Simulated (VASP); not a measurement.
Here is a VASP 6.6.1 calculation.

INCAR

```
ALGO = Normal
EDIFF = 1E-7
EDIFFG = -0.002
ENCUT = 500
GGA_COMPAT = False
IBRION = 2
ISIF = 3
ISMEAR = 0
LASPH = True
LCHARG = False
LREAL = False
LWAVE = False
NELM = 120
NELMIN = 4
NSW = 100
PREC = Accurate
SIGMA = 0.1
```

KPOINTS

```
k-points
0
Gamma
  18 18 18
```

Contents of POSCAR:

```
Ag
1.0
   -1.6229757833      1.6229757833      1.6229757833
    1.6229757833     -1.6229757833      1.6229757833
    1.6229757833      1.6229757833     -1.6229757833
Ag
1
Direct
    0.0000000000      0.0000000000      0.0000000000
```

Potentials or basis: VASP PAW LDA potentials, release 64 (Ag).

The run is started by

```console
$ cat potpaw_LDA.64/Ag/POTCAR > POTCAR
$ mpirun -np 1 vasp_std > vasp.out
```

Problem. What does it give for the space group after relaxing (to 0.1 Å)?

Solution. Im-3m (No. 229).

Problem. What does it give for the band gap on the k mesh?

Solution. Zero (an odd number of electrons rules out a gap without spin polarisation).

Problem. Predict the relaxed cell.

Solution. a = 2.757 Å, b = 2.757 Å, c = 2.757 Å, α = 109.47°, β = 109.47°, γ = 109.47°.

Problem. Estimate the relaxed volume.

Solution. 16.13 Å³/atom.

Final structure:
```
CELL_PARAMETERS angstrom
-1.59166 1.59166 1.59166
1.59166 -1.59166 1.59166
1.59166 1.59166 -1.59166
ATOMIC_POSITIONS crystal
Ag 0.00000 0.00000 0.00000
```

Cost: the LDA cell relaxation behind this took 71 s of wall time on one MPI rank of Intel Xeon (Emerald Rapids). The host was shared, so the time is rough.
